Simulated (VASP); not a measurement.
# MnSb (P6_3/mmc) in VASP: further runs

MnSb is run at these levels: PBEsol; tasks: single point.

Everything below comes from runs of VASP 6.6.1. Logs are shortened: lines on timing, memory, paths and dates and some standing lists are left out, and cuts for length are marked.

## 1. The cell of the first run

It takes space group P6_3/mmc (No. 194, hexagonal). The conventional cell has a = 4.150 Å, b = 4.150 Å, c = 5.780 Å, α = 90.00°, β = 90.00°, γ = 120.00°. Mn (site symmetry -3m) has 6 Sb at 2.80 Å and 2 Mn at 2.89 Å within 3.7 Å. Within 3.8 Å of Sb (site symmetry -6m2) lie 6 Mn at 2.80 Å and 6 Sb at 3.75 Å.

## 2. Single point, PBEsol, collinear spin, ferromagnetic start

INCAR

```
SYSTEM = MnSb
PREC = Accurate
ENCUT = 520
EDIFF = 1E-7
ISMEAR = -1
SIGMA = 0.1
LREAL = .False.
LASPH = .True.
NELM = 150
ALGO = Normal
ISIF = 2
LWAVE = .False.
LCHARG = .False.
ISPIN = 2
MAGMOM = 4 4 0 0
LORBIT = 11
LMAXMIX = 4
GGA = PS
NBANDS = 30
```

KPOINTS

```
regular mesh
0
Gamma
  9 9 5
  0 0 0
```

POSCAR

```
MnSb
1.0
    4.1500000000      0.0000000000      0.0000000000
   -2.0750000000      3.5940054257      0.0000000000
    0.0000000000      0.0000000000      5.7800000000
Mn Sb
2 2
Direct
    0.0000000000      0.0000000000      0.0000000000
    0.0000000000      0.0000000000      0.5000000000
    0.3333333333      0.6666666667      0.2500000000
    0.6666666667      0.3333333333      0.7500000000
```

Potentials or basis: VASP PAW PBE potentials, release 64 (Mn_pv, Sb).

Launch:

```console
cat potpaw_PBE.64/Mn_pv/POTCAR potpaw_PBE.64/Sb/POTCAR > POTCAR
mpirun -np 1 vasp_std > vasp.out
```

OUTCAR:

```text
SYSTEM = MnSb
   PREC = Accurate
   ENCUT = 520
   EDIFF = 1E-7
   ISMEAR = -1
   LREAL = .False.
   LASPH = .True.
   NELM = 150
   ISIF = 2
   ISPIN = 2
   LORBIT = 11
   GGA = PS

 ion  position               nearest neighbor table
   1  0.000  0.000  0.000-   3 2.80   4 2.80   3 2.80   4 2.80   4 2.80   3 2.80   2 2.89   2 2.89

   2  0.000  0.000  0.500-   3 2.80   4 2.80   3 2.80   4 2.80   4 2.80   3 2.80   1 2.89   1 2.89

   3  0.333  0.667  0.250-   1 2.80   2 2.80   1 2.80   2 2.80   1 2.80   2 2.80   4 3.75   4 3.75
                             4 3.75   4 3.75   4 3.75   4 3.75
   4  0.667  0.333  0.750-   1 2.80   2 2.80   1 2.80   2 2.80   1 2.80   2 2.80   3 3.75   3 3.75
                             3 3.75   3 3.75   3 3.75   3 3.75

  LATTYP: Found a hexagonal cell.
 ALAT       =     4.1500000000
 C/A-ratio  =     1.3927710843

  Lattice vectors:

 A1 = (   4.1500000000,   0.0000000000,   0.0000000000)
 A2 = (  -2.0750000000,   3.5940054257,   0.0000000000)
 A3 = (   0.0000000000,   0.0000000000,   5.7800000000)

Analysis of symmetry for initial positions (statically):
=====================================================================
 Subroutine PRICEL returns:
 Original cell was already a primitive cell.

 Routine SETGRP: Setting up the symmetry group for a
 hexagonal supercell.

 Subroutine GETGRP returns: Found 24 space group operations
 (whereof 12 operations were pure point group operations)
 out of a pool of 24 trial point group operations.

The static configuration has the point symmetry D_3d.
 The point group associated with its full space group is D_6h.

Analysis of symmetry for dynamics (positions and initial velocities):
=====================================================================
 Subroutine PRICEL returns:
 Original cell was already a primitive cell.

 Routine SETGRP: Setting up the symmetry group for a
 hexagonal supercell.

 Subroutine GETGRP returns: Found 24 space group operations
 (whereof 12 operations were pure point group operations)
 out of a pool of 24 trial point group operations.

The dynamic configuration has the point symmetry D_3d.
 The point group associated with its full space group is D_6h.

Analysis of structural, dynamic, and magnetic symmetry:
=====================================================================
 Subroutine PRICEL returns:
 Original cell was already a primitive cell.

 Routine SETGRP: Setting up the symmetry group for a
 hexagonal supercell.

 Subroutine GETGRP returns: Found 24 space group operations
 (whereof 12 operations were pure point group operations)
[... 135 lines left out ...]
   IVDW    =     0    specifies the selected vdW correction
   LEPSILON=     F    determine dielectric tensor
   LRPA    =     F    only Hartree local field effects (RPA)
 spin polarized calculation
  energy-cutoff  :      520.00
  volume of cell :       86.21
 maximum number of plane-waves:      2350
 NGX is ok and might be reduce to    32

 number of electron      36.0000010 magnetization       6.7033980

 Free energy of the ion-electron system (eV)
  ---------------------------------------------------
  ext. energy  EPLUGINS =         0.00000000
  ---------------------------------------------------
  free energy    TOTEN  =       -28.25713231 eV

  energy without entropy =      -28.17461761  energy(sigma->0) =      -28.21587496

 E-fermi :   7.4869     XC(G=0): -10.7407

 val. band max:        7.4830827773   @ k =   0.1111   0.0000   0.0000
 cond. band min:       7.4876097840   @ k =   0.1111   0.0000   0.2000
 fundamental gap:      0.0045270067
 Fermi energy:         7.4868598773

 spin component 1

 k-point     1 :       0.0000    0.0000    0.0000
  band No.  band energies     occupation
      1     -42.2673      1.00000
      2     -42.2673      1.00000
      3     -42.2597      1.00000
      4     -42.2597      1.00000
      5     -42.0520      1.00000
      6     -41.9713      1.00000
[... 781 lines left out ...]
     29      15.7228      0.00000
     30      15.7230      0.00000

 [... further k-points ...]

 spin component 2

 k-point     1 :       0.0000    0.0000    0.0000
  band No.  band energies     occupation
      1     -38.6906      1.00000
      2     -38.6906      1.00000
      3     -38.6813      1.00000
      4     -38.6813      1.00000
      5     -38.6284      1.00000
      6     -38.5331      1.00000
[... 781 lines left out ...]
     29      16.0999      0.00000
     30      16.2665      0.00000

 [... further k-points ...]

------------------------ aborting loop because EDIFF is reached ----------------------------------------

  FORCE on cell =-STRESS in cart. coord.  units (eV):
  Direction    XX          YY          ZZ          XY          YZ          ZX
  --------------------------------------------------------------------------------------
  -------------------------------------------------------------------------------------
  Total       -3.5326252     -3.5326252     -4.1829819      0.0000000     -0.0000000      0.0000000
  in kB      -65.6528347    -65.6528347    -77.7395283      0.0000000     -0.0000000      0.0000000
  external PRESSURE =     -69.6817326 kB  Pullay stress =       0.0000000 kB

 VOLUME and BASIS-vectors are now :
 -----------------------------------------------------------------------------
  energy-cutoff  :      520.00
  volume of cell :       86.21
      direct lattice vectors                 reciprocal lattice vectors
     4.150000000  0.000000000  0.000000000     0.240963855  0.139120547  0.000000000
    -2.075000000  3.594005426  0.000000000     0.000000000  0.278241094  0.000000000
     0.000000000  0.000000000  5.780000000     0.000000000  0.000000000  0.173010381

 POSITION                                       TOTAL-FORCE (eV/Angst)
 -----------------------------------------------------------------------------------
      0.00000      0.00000      0.00000         0.000000      0.000000     -0.000000
      0.00000      0.00000      2.89000        -0.000000      0.000000     -0.000000
     -0.00000      2.39600      1.44500         0.000000      0.000000      0.000000
      2.07500      1.19800      4.33500        -0.000000     -0.000000      0.000000
 -----------------------------------------------------------------------------------
    total drift:                                0.000000     -0.000000      0.000000

  FREE ENERGIE OF THE ION-ELECTRON SYSTEM (eV)
  ---------------------------------------------------
  free  energy   TOTEN  =       -28.2571323134 eV

  energy  without entropy=      -28.1746176143  energy(sigma->0) =      -28.21587496

 total charge

# of ion       s       p       d       tot
------------------------------------------
    1        0.275   6.210   5.032  11.517
    2        0.275   6.210   5.032  11.517
    3        1.143   1.258   0.041   2.441
    4        1.143   1.258   0.041   2.441
--------------------------------------------------
tot          2.837  14.935  10.145  27.917

 magnetization (x)

# of ion       s       p       d       tot
------------------------------------------
    1        0.034   0.026   3.324   3.384
    2        0.034   0.026   3.324   3.384
    3        0.010  -0.139   0.006  -0.123
    4        0.010  -0.139   0.006  -0.123
--------------------------------------------------
tot          0.089  -0.227   6.659   6.520
```

OSZICAR:

```text
N       E                     dE             d eps       ncg     rms          rms(c)
DAV:   1     0.314883192722E+03    0.31488E+03   -0.18854E+04  4760   0.120E+03
DAV:   2    -0.137484540663E+02   -0.32863E+03   -0.31489E+03  4530   0.343E+02
DAV:   3    -0.301561203542E+02   -0.16408E+02   -0.16048E+02  5070   0.862E+01
DAV:   4    -0.304586042990E+02   -0.30248E+00   -0.30202E+00  4800   0.115E+01
DAV:   5    -0.304654607124E+02   -0.68564E-02   -0.68562E-02  4988   0.192E+00    0.156E+01
DAV:   6    -0.317339482188E+02   -0.12685E+01   -0.25272E+01  4658   0.497E+01    0.213E+01
DAV:   7    -0.281853860661E+02    0.35486E+01   -0.11376E+01  4730   0.357E+01    0.574E+00
DAV:   8    -0.282625427821E+02   -0.77157E-01   -0.56596E-01  4680   0.439E+00    0.260E+00
DAV:   9    -0.282543253577E+02    0.82174E-02   -0.13559E-01  4778   0.277E+00    0.126E+00
DAV:  10    -0.282559670289E+02   -0.16417E-02   -0.13339E-02  4778   0.735E-01    0.699E-01
DAV:  11    -0.282569875688E+02   -0.10205E-02   -0.23102E-03  4850   0.398E-01    0.279E-01
DAV:  12    -0.282571253325E+02   -0.13776E-03   -0.77379E-04  4894   0.215E-01    0.921E-02
DAV:  13    -0.282571288455E+02   -0.35130E-05   -0.11739E-04  4820   0.755E-02    0.425E-02
DAV:  14    -0.282571329619E+02   -0.41164E-05   -0.16848E-05  4678   0.275E-02    0.171E-02
DAV:  15    -0.282571327518E+02    0.21009E-06   -0.12789E-06  4776   0.949E-03    0.757E-03
DAV:  16    -0.282571323830E+02    0.36880E-06   -0.18137E-07  3730   0.284E-03    0.242E-03
DAV:  17    -0.282571323134E+02    0.69593E-07   -0.70958E-08  2478   0.247E-03
   1 F= -.28257132E+02 E0= -.28215875E+02  d E =-.825147E-01  mag=     6.7035
```

Wall time 3.2 min (1 thread of Intel Xeon Platinum 8375C at 2.90GHz (Ice Lake), shared host); peak memory 0.33 GiB.

What came out:

```
Free energy                                           : -28.2571 eV
Pressure                                              : -7.0 GPa
Net moment                                            : 6.70 μB per cell
Site moments                                          : Mn +3.38; Sb -0.12 μB
Valence electrons inside the program's atomic spheres : Mn 11.52; Sb 2.44
```

Caveat: the cell stands under tension; the PAW data sets were made with another functional, which shifts forces and pressure a little; spin-orbit coupling is left out, which moves the levels of the heavy elements; the run started ferromagnetic, and an antiferromagnetic order may lie lower in energy.

## 3. Single point, PBEsol, collinear spin, ferromagnetic start

INCAR

```
  PREC = Accurate
  ENCUT = 520
  EDIFF = 1E-6
  ISMEAR = -1
  SIGMA = 0.1
  LREAL = False
  LASPH = True
  NELM = 150
  ALGO = Normal
  ISIF = 2
  LWAVE = False
  LCHARG = False
  ISPIN = 2
  MAGMOM = 3.4 3.4 0 0
  LORBIT = 11
  LMAXMIX = 4
  GGA = PS
  NBANDS = 30
```

KPOINTS

```
regular mesh
0
Gamma
  9 9 5
```

POSCAR is that of step 2.

Potentials or basis: VASP PAW PBE potentials, release 64 (Mn_pv, Sb).

Launch:

```console
cat potpaw_PBE.64/Mn_pv/POTCAR potpaw_PBE.64/Sb/POTCAR > POTCAR
mpirun -np 1 vasp_std > vasp.out
```

Wall time 2.1 min (1 thread of Intel Xeon Platinum 8375C at 2.90GHz (Ice Lake), shared host); peak memory 0.33 GiB.

The run converged. Its results:

* Free energy: -28.2571 eV
* Pressure: -7.0 GPa
* Net moment: 6.70 μB per cell
* Site moments: Mn +3.38; Sb -0.12 μB
* Valence electrons inside the program's atomic spheres: Mn 11.52; Sb 2.44

Stress tensor (GPa, compression positive):
```
-6.58  0.00  0.00
 0.00 -6.58  0.00
 0.00  0.00 -7.78
```

Levels at points of the mesh, in eV from the Fermi level:
Spin up:
```tsv
k point	band 19	band 20	band 21	band 22	band 23	band 24
(0.00, 0.00, 0.00)	-0.50	0.49	0.49	2.27	2.27	2.62
```
Spin down:
```tsv
k point	band 13	band 14	band 15	band 16	band 17	band 18
(0.00, 0.00, 0.00)	-0.02	-0.02	0.32	0.32	0.60	0.60
```

Caveat: the cell stands under tension; the PAW data sets were made with another functional, which shifts forces and pressure a little; spin-orbit coupling is left out, which moves the levels of the heavy elements; the run started ferromagnetic, and an antiferromagnetic order may lie lower in energy.
